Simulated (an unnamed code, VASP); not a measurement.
## Si: VASP beside the unnamed code

```xyz
2
Lattice="3.9592 0.0000 0.0000 -1.9796 3.4288 0.0000 0.0000 0.0000 2.2877" Properties=species:S:1:pos:R:3 pbc="T T T"
Si    0.0000    2.2859    1.1439
Si    1.9796    1.1429    1.1439
```

Alike in both runs: task relaxation of cell and atoms; functional PBE; k mesh 6 × 6 × 8; occupations gaussian, width 0.1 eV; no spin polarisation.

|  | VASP | unnamed code |
| --- | --- | --- |
| version | VASP 6.6.1 | unnamed code |
| potentials or method | VASP PAW PBE potentials, release 64 (Si), cutoff 600 eV | scalar-relativistic, plane waves, PAW |
| valence electrons in the cell | 8 | 8 |

```tsv
	VASP	unnamed code	unnamed code less VASP
gap on the k mesh at the Fermi level, each at its own relaxed structure (eV)	none	none	-
relaxed volume (Å³/atom)	19.56	19.59	+0.029
relaxed length of the cell vector where the two differ most in proportion (Å)	2.736	2.739	+0.0031
```

A gap of «none» marks a metal or a gap that the smearing closes.

Noted on VASP's run: the volume moved by over 15 %.

How long it took:

|  | VASP | unnamed code |
| --- | --- | --- |
| wall time | not given | 10 s |
| run on | 1 core | 1 thread |
| processor | Intel Xeon 8259CL | Arm Neoverse V1 |
| launch command | `mpirun -np 1 vasp_std > vasp.out` | `dft run input.yaml --threads 1 --pin off --max-ram 2048MiB --backend cpu --events-out ev --progress --plain --runs-dir out` |

Each time is that of a single run on a host shared with other jobs, which can slow it. The unnamed code's time covers its whole relaxation, of 13 steps. The unnamed code was a development build. These times show the scale of the cost.
